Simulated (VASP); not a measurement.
Input of a VASP 6.6.1 run:

Contents of POSCAR:

```
HfN
1.0
    3.4332100000      0.0000000000      0.0000000000
   -1.7166000000      2.9732400000      0.0000000000
    0.0000000000      0.0000000000      3.9698200000
Hf N
1 1
Direct
    0.0000000000      0.0000000000      0.5000000000
    0.0000000000      0.0000000000      0.0000000000
```

INCAR.step1

```
ALGO     = Normal         # electronic algorithm
EDIFF    = 1E-5           # SCF threshold, eV
ENCUT    = 600            # plane-wave cutoff, eV
GGA      = PE             # functional
ISMEAR   = -1             # smearing method
LASPH    = True           # aspherical terms in the spheres
LCHARG   = False          # write CHGCAR
LREAL    = False          # projectors in reciprocal space
LWAVE    = True           # write WAVECAR
NBANDS   = 14             # bands
NELM     = 80             # most SCF steps
PREC     = Accurate       # precision mode
SIGMA    = 0.05           # smearing width, eV
```

INCAR.step2

```
AEXX     = 0.25           # exact-exchange fraction
ALGO     = Normal         # electronic algorithm
EDIFF    = 1E-6           # SCF threshold, eV
EDIFFG   = -0.01          # ionic threshold
ENCUT    = 600            # plane-wave cutoff, eV
GGA      = PS             # functional
HFSCREEN = 0.207          # screening, 1/A
IBRION   = 2              # ionic algorithm
ISIF     = 3              # what is computed and relaxed
ISMEAR   = -1             # smearing method
ISTART   = 1            
LASPH    = True           # aspherical terms in the spheres
LCHARG   = False          # write CHGCAR
LHFCALC  = True           # exact exchange
LREAL    = False          # projectors in reciprocal space
LWAVE    = False          # write WAVECAR
NELM     = 80             # most SCF steps
NSW      = 60             # ionic steps
PREC     = Accurate       # precision mode
PRECFOCK = Normal       
SIGMA    = 0.05           # smearing width, eV
```

The input KPOINTS:

```
k-points
0
Gamma
  5 5 4
```

Potentials or basis: VASP PAW PBE potentials, release 64 (Hf_pv, N).

The run is started by

```sh
$ cat potpaw_PBE.64/Hf_pv/POTCAR potpaw_PBE.64/N/POTCAR > POTCAR
$ cp INCAR.step1 INCAR
$ mpirun -np 1 vasp_std > vasp.out
$ cp INCAR.step2 INCAR
$ mpirun -np 1 vasp_std > vasp.out
```

(1) What does it give for the space group after relaxing (to 0.1 Å)?

(2) Predict the relaxed volume.

Answers

(1) P6/mmm (No. 191).

(2) 20.27 Å³/atom.

Caveat: the k points lie up to 0.42 Å⁻¹ apart in the final cell, too coarse for converged energies and pressures of a metal; the PAW data sets were made with another functional, which shifts forces and pressure a little; an odd number of electrons without spin polarisation forces a metal; a magnetic or distorted state may lie lower.

Run time: the VASP run behind this (2 atoms in its input) took 64 min (wall time) on one MPI rank of Intel Xeon 6975P-C (Granite Rapids). The host was shared with other jobs, which can slow a run.
